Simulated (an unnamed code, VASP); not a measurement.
**One calculation of GaN, two programs**

```
Ga N
1.0
     0.00000    2.25350    2.25350
     2.25350    0.00000    2.25350
     2.25350    2.25350    0.00000
Ga N
1 1
Direct
  0.00000 0.00000 0.00000
  0.25000 0.25000 0.25000
```

Alike in both runs: task single point; functional LDA; k mesh 8 × 8 × 8; occupations gaussian, width 0.1 eV; no spin polarisation.

|  | VASP | unnamed code |
| --- | --- | --- |
| version | VASP 6.6.1 | unnamed code |
| potentials or method | VASP PAW LDA potentials, release 64 (Ga_d, N), cutoff 600 eV | scalar-relativistic, plane waves, PAW |
| valence electrons in the cell | 18 | 18 |

VASP gave:

- gap on the k mesh at the Fermi level (eV): 1.75
- least direct gap on the mesh (eV): 1.75
- pressure (GPa): -5.6

Task: What did the unnamed code give for the same quantities?

Result: gap on the k mesh at the Fermi level (eV): 1.74; least direct gap on the mesh (eV): 1.74; pressure (GPa): -6.5.

LDA's correlation is that of Perdew and Zunger in VASP and of Perdew and Wang (1992) in the unnamed code.

Run times:

|  | VASP | unnamed code |
| --- | --- | --- |
| wall time | not given | 0.88 s |
| run on | 1 core | 2 threads |
| processor | Intel Xeon 6975P-C (Granite Rapids) | Intel Xeon 6975P-C (Granite Rapids) |
| launch command | `mpirun -np 1 vasp_std > vasp.out` | `dft run input.yaml --threads 2 --pin off --max-ram 5120MiB --backend cpu --events-out ev --progress --plain --runs-dir out` |

Each run was timed once on a shared host, so it is rough. A run may also have computed things that aren't shown. The unnamed code was a development build. These times show the scale of the cost.
